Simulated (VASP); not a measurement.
Write the native input for VASP 6.6.1 that does the following.

| Quantity | Value |
| --- | --- |
| Task | electric field gradients |
| Functional | LDA |
| Potentials or basis | VASP PAW LDA potentials, release 64 (W_sv, S) |
| Cutoff | 400 eV |
| k mesh | 10 × 10 × 10 |
| Occupations | fermi-dirac, width 0.03 eV |
| Spin | no spin polarisation |
| Dipole correction | no |
| Further INCAR settings | ALGO = Normal; EDIFF = 1e-08; NBANDS = 20 |

The structure of WS2 lies in POSCAR:

```
WS2
1.0
    1.5924332554      0.9193917687      6.4898005779
   -1.5924332554      0.9193917687      6.4898005779
    0.0000000000     -1.8387835373      6.4898005779
W S
1 2
Direct
    0.9993321300      0.9993321300      0.9993321300
    0.5858876800      0.5858876800      0.5858876800
    0.7460801900      0.7460801900      0.7460801900
```

These files were run (other wordings do the same):

INCAR

```
SYSTEM = WS2
PREC = Accurate
ENCUT = 400
EDIFF = 1E-8
ISMEAR = -1
SIGMA = 0.03
LREAL = .False.
LASPH = .True.
NELM = 120
ALGO = Normal
ISIF = 2
LWAVE = .False.
LCHARG = .False.
LEFG = .True.
NBANDS = 20
GGA_COMPAT = .False.
```

KPOINTS

```
Automatic mesh
0
Gamma
  10 10 10
  0 0 0
```

Potentials or basis: VASP PAW LDA potentials, release 64 (W_sv, S).

Launch:

```console
$ cat potpaw_LDA.64/W_sv/POTCAR potpaw_LDA.64/S/POTCAR > POTCAR
$ mpirun -np 1 vasp_std > vasp.out
```

Results of the run:

| Item | Value |
| --- | --- |
| Pressure | -5.3 GPa |
| Largest force | 0.285 eV/Å |
| Band gap on the k mesh | 1.24 eV (least direct gap 2.13 eV) |
| Largest electric field gradient by atom | W -163.3; S -49.1, -49.9 V/Å² |

Caveat: the cell stands under tension; without QUAD_EFG the Cq values of the log hold for a quadrupole moment of 1 mb, not for the nuclei; spin-orbit coupling is left out, which moves the levels of the heavy elements.

Run time: 7.4 min on 1 thread of Intel(R) Xeon(R) Processor (Emerald Rapids), with other jobs on the host, peak memory 0.29 GiB.
